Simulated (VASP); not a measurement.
# SiPbI2 (I4/mmm) in VASP: single point with PBE

Aim: the single point of SiPbI2 with PBE.

Program: VASP 6.6.1. These are calculated values, not measurements. Logs are shortened: lines on timing, memory, paths and dates and some standing lists are left out, and cuts for length are marked.

## 1. The cell of the first run

It takes space group I4/mmm (No. 139, tetragonal). The conventional cell has a = 6.392 Å, b = 6.392 Å, c = 8.244 Å, α = 90.00°, β = 90.00°, γ = 90.00°. Si (site symmetry 4/mmm) has 8 I at 3.80 Å and 6 Pb at 4.12 to 4.52 Å within 5.0 Å. Within 5.0 Å of Pb (site symmetry 4/mmm) lie 8 I at 3.80 Å and 6 Si at 4.12 to 4.52 Å. Within 5.0 Å of I (site symmetry -4m2) lie 4 Si at 3.80 Å and 4 Pb at 3.80 Å and 6 I at 4.12 to 4.52 Å.

The cell was generated, and may not be a known phase.

## 2. Single point, PBE

Input file INCAR:

```
PREC     = Accurate       # precision mode
ENCUT    = 500            # plane-wave cutoff, eV
EDIFF    = 1E-6           # SCF threshold, eV
ISMEAR   = 0              # smearing method
SIGMA    = 0.1            # smearing width, eV
LREAL    = F              # projectors in reciprocal space
LASPH    = T              # aspherical terms in the spheres
NELM     = 120            # most SCF steps
ALGO     = Normal         # electronic algorithm
ISIF     = 2              # what is computed and relaxed
LWAVE    = F              # write WAVECAR
LCHARG   = F              # write CHGCAR
GGA      = PE             # functional
NBANDS   = 24             # bands
GGA_COMPAT= F
```

Input file KPOINTS:

```
Automatic mesh
0
Gamma
  4 4 4
```

Input file POSCAR:

```
SiPbI2
1.0
   -3.1962078000      3.1962078000      4.1221430500
    3.1962078000     -3.1962078000      4.1221430500
    3.1962078000      3.1962078000     -4.1221430500
Si Pb I
1 1 2
Direct
    0.5000000000      0.5000000000      0.0000000000
    0.0000000000      0.0000000000      0.0000000000
    0.7500000000      0.2500000000      0.5000000000
    0.2500000000      0.7500000000      0.5000000000
```

Potentials or basis: VASP PAW PBE potentials, release 64 (Si, Pb_d, I).

Started as:

```
> cat potpaw_PBE.64/Si/POTCAR potpaw_PBE.64/Pb_d/POTCAR potpaw_PBE.64/I/POTCAR > POTCAR
> mpirun -np 1 vasp_std > vasp.out
```

OUTCAR:

```text
PREC = Accurate
   ENCUT = 500
   EDIFF = 1E-6
   ISMEAR = 0
   LREAL = F
   LASPH = T
   NELM = 120
   ISIF = 2
   GGA = PE

 ion  position               nearest neighbor table
   1  0.500  0.500  0.000-
   2  0.000  0.000  0.000-   3 3.80   4 3.80   3 3.80   4 3.80   3 3.80   4 3.80   3 3.80   4 3.80

   3  0.750  0.250  0.500-   2 3.80   2 3.80   2 3.80   2 3.80
   4  0.250  0.750  0.500-   2 3.80   2 3.80   2 3.80   2 3.80

  LATTYP: Found a body centered tetragonal cell.
 ALAT       =     6.3924156000
 C/A-ratio  =     1.2896980760

  Lattice vectors:

 A1 = (  -3.1962078000,   3.1962078000,   4.1221430500)
 A2 = (   3.1962078000,  -3.1962078000,   4.1221430500)
 A3 = (   3.1962078000,   3.1962078000,  -4.1221430500)

Analysis of symmetry for initial positions (statically):
=====================================================================
 Subroutine PRICEL returns:
 Original cell was already a primitive cell.

 Routine SETGRP: Setting up the symmetry group for a
 body centered tetragonal supercell.

 Subroutine GETGRP returns: Found 16 space group operations
 (whereof 16 operations were pure point group operations)
 out of a pool of 16 trial point group operations.

The static configuration has the point symmetry D_4h.

Analysis of symmetry for dynamics (positions and initial velocities):
=====================================================================
 Subroutine PRICEL returns:
 Original cell was already a primitive cell.

 Routine SETGRP: Setting up the symmetry group for a
 body centered tetragonal supercell.

 Subroutine GETGRP returns: Found 16 space group operations
 (whereof 16 operations were pure point group operations)
 out of a pool of 16 trial point group operations.

The dynamic configuration has the point symmetry D_4h.

 Subroutine INISYM returns: Found 16 space group operations
 (whereof 16 operations are pure point group operations),
 and found     1 'primitive' translations

----------------------------------------------------------------------------------------

                                     Primitive cell

  volume of cell :     168.4430

  direct lattice vectors                    reciprocal lattice vectors
    -3.196207800  3.196207800  4.122143050     0.000000000  0.156435386  0.121296130
     3.196207800 -3.196207800  4.122143050     0.156435386  0.000000000  0.121296130
     3.196207800  3.196207800 -4.122143050     0.156435386  0.156435386  0.000000000

  length of vectors
     6.117479213  6.117479213  6.117479213     0.197951461  0.197951461  0.221233044

  position of ions in fractional coordinates (direct lattice)
     0.500000000  0.500000000  0.000000000
     0.000000000  0.000000000  0.000000000
     0.750000000  0.250000000  0.500000000
     0.250000000  0.750000000  0.500000000

  ion indices of the primitive-cell ions
   primitive index   ion index
                 1           1
                 2           2
                 3           3
                 4           4

----------------------------------------------------------------------------------------

 KPOINTS: Automatic mesh

Automatic generation of k-mesh.
 Grid dimensions read from file:
 generate k-points for:    4    4    4

 Generating k-lattice:

  Cartesian coordinates                     Fractional coordinates (reciprocal lattice)
     0.000000000  0.039108846  0.030324033     0.250000000  0.000000000  0.000000000
     0.039108846  0.000000000  0.030324033     0.000000000  0.250000000  0.000000000
     0.039108846  0.039108846  0.000000000     0.000000000  0.000000000  0.250000000

  Length of vectors
     0.049487865  0.049487865  0.055308261

  Shift w.r.t. Gamma in fractional coordinates (k-lattice)
     0.000000000  0.000000000  0.000000000

 Subroutine IBZKPT returns following result:
 ===========================================

 Found     13 irreducible k-points:

 Following reciprocal coordinates:
            Coordinates               Weight
  0.000000  0.000000  0.000000      1.000000
  0.250000  0.000000 -0.000000      8.000000
  0.500000  0.000000 -0.000000      4.000000
  0.250000  0.250000 -0.000000      8.000000
  0.500000  0.250000 -0.000000     16.000000
 -0.250000  0.250000  0.000000      4.000000
  0.500000  0.500000 -0.000000      2.000000
  0.250000  0.250000  0.250000      2.000000
 -0.250000  0.250000  0.250000      4.000000
  0.500000  0.500000  0.250000      4.000000
 -0.250000  0.500000  0.250000      8.000000
 -0.250000 -0.250000  0.250000      2.000000
  0.500000  0.500000  0.500000      1.000000
   k-points           NKPTS =     13   k-points in BZ     NKDIM =     13   number of bands    NBANDS=     24
   number of dos      NEDOS =    301   number of ions     NIONS =      4
   total plane-waves  NPLWV = 110592
   dimension x,y,z NGX =    48 NGY =   48 NGZ =   48
   dimension x,y,z NGXF=    96 NGYF=   96 NGZF=   96
   ions per type =               1   1   2
   NGX,Y,Z   is equivalent  to a cutoff of  13.04, 13.04, 13.04 a.u.
   NGXF,Y,Z  is equivalent  to a cutoff of  26.09, 26.09, 26.09 a.u.
 SYSTEM =  unknown system
   PREC   = accura    normal or accurate (medium, high low for compatibility)
   ISTART =      0    job   : 0-new  1-cont  2-samecut
   ICHARG =      2    charge: 1-file 2-atom 10-const
   ISPIN  =      1    spin polarized calculation?
   LNONCOLLINEAR =      F non collinear calculations
   LSORBIT =      F    spin-orbit coupling
   LASPH  =      T    aspherical Exc in radial PAW
   ENCUT  =  500.0 eV  36.75 Ry    6.06 a.u.  11.15 11.15 11.15*2*pi/ulx,y,z
   NELM   =    120;   NELMIN=  2; NELMDL= -5     # of ELM steps
   EDIFF  = 0.1E-05   stopping-criterion for ELM
   LREAL  =      F    real-space projection
[... 7 lines left out ...]
   TEBEG  =    0.0;   TEEND  =   0.0 temperature during run
   PSTRESS=    0.0 pullay stress
   NELECT =      32.0000    total number of electrons
   NUPDOWN=      -1.0000    fix difference up-down
   EMIN   =  10.00;   EMAX   =-10.00  energy-range for DOS
   EFERMI =   0.00;   METHOD = LEGACY
   ISMEAR =     0;   SIGMA  =   0.10  broadening in eV -4-tet -1-fermi 0-gaus
   EFERMI_NEDOS =   21; number of points for ismear=-14 and -15
   IALGO  =     38    algorithm
   IMIX   =      4    mixing-type and parameters
     AMIX     =   0.40;   BMIX     =  1.00
     AMIX_MAG =   1.60;   BMIX_MAG =  1.00
  volume/ion in A,a.u.               =      42.11       284.18
  Fermi-wavevector in a.u.,A,eV,Ry     =   0.941110  1.778440 12.050522  0.885688
  Thomas-Fermi vector in A             =   2.068589
   LORBIT       =      0    0 simple, 1 ext, 2 COOP (PROOUT), +10 PAW based schemes
   GGA     = PE    functional components
   LHFCALC =     F    Hartree Fock is set to
   AEXX    =    0.0000 exact exchange contribution
   IVDW    =     0    specifies the selected vdW correction
   LEPSILON=     F    determine dielectric tensor
   LRPA    =     F    only Hartree local field effects (RPA)
 non-spin polarized calculation
 Gauss-broadening in eV      SIGMA  =   0.10
  energy-cutoff  :      500.00
  volume of cell :      168.44
 maximum number of plane-waves:      4336
 NGX is ok and might be reduce to    48
   NGX = 23   NGY = 23   NGZ = 23

 number of electron      31.9999999 magnetization

 Free energy of the ion-electron system (eV)
  ---------------------------------------------------
  ext. energy  EPLUGINS =         0.00000000
  ---------------------------------------------------
  free energy    TOTEN  =        -9.59343827 eV

  energy without entropy =       -9.56184530  energy(sigma->0) =       -9.57764179

 E-fermi :   3.4435     XC(G=0):  -8.1024

 val. band max:        3.4264336109   @ k =   0.2500   0.2500  -0.0000
 cond. band min:       3.4848742436   @ k =   0.5000   0.2500  -0.0000
 fundamental gap:      0.0584406327
 Fermi energy:         3.4434997161

 k-point     1 :       0.0000    0.0000    0.0000
  band No.  band energies     occupation
      1     -14.6039      2.00000
      2     -14.6005      2.00000
      3     -14.5649      2.00000
      4     -14.5649      2.00000
      5     -14.5536      2.00000
      6      -9.6327      2.00000
[... 16 lines left out ...]
     23       7.5670      0.00000
     24       9.3468      0.00000

 k-point     2 :       0.2500    0.0000   -0.0000
  band No.  band energies     occupation
      1     -14.6039      2.00000
      2     -14.6007      2.00000
      3     -14.5651      2.00000
      4     -14.5647      2.00000
      5     -14.5537      2.00000
      6      -9.5318      2.00000
[... 16 lines left out ...]
     23       8.6192      0.00000
     24      10.0638      0.00000

 k-point     3 :       0.5000    0.0000   -0.0000
  band No.  band energies     occupation
      1     -14.6039      2.00000
      2     -14.6009      2.00000
      3     -14.5653      2.00000
      4     -14.5645      2.00000
      5     -14.5537      2.00000
      6      -9.3148      2.00000
[... 16 lines left out ...]
     23       9.8910      0.00000
     24      10.0804      0.00000

 k-point     4 :       0.2500    0.2500   -0.0000
  band No.  band energies     occupation
      1     -14.6039      2.00000
      2     -14.6009      2.00000
      3     -14.5649      2.00000
      4     -14.5649      2.00000
      5     -14.5537      2.00000
      6      -9.3845      2.00000
[... 16 lines left out ...]
     23       9.4040      0.00000
     24       9.5385      0.00000

 k-point     5 :       0.5000    0.2500   -0.0000
  band No.  band energies     occupation
      1     -14.6039      2.00000
      2     -14.6005      2.00000
      3     -14.5658      2.00000
      4     -14.5644      2.00000
      5     -14.5537      2.00000
      6      -9.3932      2.00000
[... 154 lines left out ...]
 k-point    11 :      -0.2500    0.5000    0.2500
  band No.  band energies     occupation
      1     -14.6038      2.00000
      2     -14.6018      2.00000
      3     -14.5647      2.00000
      4     -14.5643      2.00000
      5     -14.5538      2.00000
      6      -9.3045      2.00000
[... 16 lines left out ...]
     23       9.3730      0.00000
     24       9.7789      0.00000

 k-point    12 :      -0.2500   -0.2500    0.2500
  band No.  band energies     occupation
      1     -14.6038      2.00000
      2     -14.6016      2.00000
      3     -14.5645      2.00000
      4     -14.5645      2.00000
      5     -14.5538      2.00000
      6      -9.4706      2.00000
[... 16 lines left out ...]
     23       9.8874      0.00000
     24      10.5893      0.00000

 k-point    13 :       0.5000    0.5000    0.5000
  band No.  band energies     occupation
      1     -14.6037      2.00000
      2     -14.6028      2.00000
      3     -14.5641      2.00000
      4     -14.5641      2.00000
      5     -14.5540      2.00000
      6      -9.2886      2.00000
[... 16 lines left out ...]
     23       8.8677      0.00000
     24       9.1701      0.00000

------------------------ aborting loop because EDIFF is reached ----------------------------------------

  FORCE on cell =-STRESS in cart. coord.  units (eV):
  Direction    XX          YY          ZZ          XY          YZ          ZX
  --------------------------------------------------------------------------------------
  -------------------------------------------------------------------------------------
  Total       -5.4820181     -5.4820181     -4.5631678      0.0000000     -0.0000000     -0.0000000
  in kB      -52.1432367    -52.1432367    -43.4034208      0.0000000     -0.0000000     -0.0000000
  external PRESSURE =     -49.2299647 kB  Pullay stress =       0.0000000 kB

 VOLUME and BASIS-vectors are now :
 -----------------------------------------------------------------------------
  energy-cutoff  :      500.00
  volume of cell :      168.44
      direct lattice vectors                 reciprocal lattice vectors
    -3.196207800  3.196207800  4.122143050     0.000000000  0.156435386  0.121296130
     3.196207800 -3.196207800  4.122143050     0.156435386  0.000000000  0.121296130
     3.196207800  3.196207800 -4.122143050     0.156435386  0.156435386  0.000000000

 POSITION                                       TOTAL-FORCE (eV/Angst)
 -----------------------------------------------------------------------------------
      0.00000      0.00000      4.12214         0.000000     -0.000000      0.000000
      0.00000      0.00000      0.00000         0.000000     -0.000000      0.000000
      0.00000      3.19621      2.06107         0.000000      0.000000     -0.000000
      3.19621      0.00000      2.06107        -0.000000     -0.000000      0.000000
 -----------------------------------------------------------------------------------
    total drift:                                0.000000     -0.000000      0.000000

  FREE ENERGIE OF THE ION-ELECTRON SYSTEM (eV)
  ---------------------------------------------------
  free  energy   TOTEN  =        -9.5934382722 eV

  energy  without entropy=       -9.5618453020  energy(sigma->0) =       -9.57764179
```

It took 85 s on 1 thread of Intel Xeon 8481C, shared host; peak memory 0.34 GiB.

Results:

```yaml
Free_energy: -9.5934 eV
Pressure: -4.9 GPa
Band_gap_on_the_k_mesh: zero (bands 16 and 17 overlap by 1.14 eV)
```

Stress tensor (GPa, compression positive):
```
-5.21  0.00  0.00
 0.00 -5.21  0.00
 0.00  0.00 -4.34
```

Caveat: the cell stands under tension; spin-orbit coupling is left out, which moves the levels of the heavy elements.

The gap in the log of VASP goes by the Fermi energy; the results here count the filled bands.